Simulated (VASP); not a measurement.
A run of VASP 6.6.1:

The input INCAR:

```
SYSTEM = SnO2
PREC = Accurate
ENCUT = 520
EDIFF = 1E-6
ISMEAR = 0
SIGMA = 0.05
LREAL = .False.
LASPH = .True.
NELM = 80
ALGO = Normal
ISIF = 2
LWAVE = .False.
LCHARG = .True.
GGA = PE
IVDW = 12
LELF = .True.
LVHAR = .True.
NBANDS = 64
```

KPOINTS

```
regular mesh
0
Gamma
  6 6 6
  0 0 0
```

Contents of POSCAR:

```
SnO2
1.0
    3.2373377715      1.8690778339      4.2908446674
   -3.2373377715      1.8690778339      4.2908446674
    0.0000000000     -3.7381556677      4.2908446674
Sn O
4 8
Direct
    0.8599586167      0.8671890786      0.8671890782
    0.3600042966      0.3671807230      0.8671923879
    0.3600042966      0.8671923882      0.3671807226
    0.8599738812      0.3671902869      0.3671902866
    0.1266759320      0.6183846759      0.6183846881
    0.6267092764      0.1184500943      0.6184071345
    0.6267092764      0.6184071223      0.1184501065
    0.6384676450      0.5933722023      0.5933721926
    0.1266924987      0.1184340736      0.1184340858
    0.1385313856      0.0933023048      0.5933461161
    0.1385313856      0.5933461258      0.0933022951
    0.6384971393      0.0933421051      0.0933420954
```

Potentials or basis: VASP PAW PBE potentials, release 64 (Sn_d, O).

Launch:

```sh
$ cat potpaw_PBE.64/Sn_d/POTCAR potpaw_PBE.64/O/POTCAR > POTCAR
$ mpirun -np 1 vasp_std > vasp.out
```

Hardware: 1 thread of Oxide Virtual Turin-like Processor (shared host).

Question: Estimate the wall time of this run.

Answer: It took 18 min on 1 thread of Oxide Virtual Turin-like Processor, on a shared host, peak memory 0.54 GiB. Counts: scf iterations 14, k points 68.
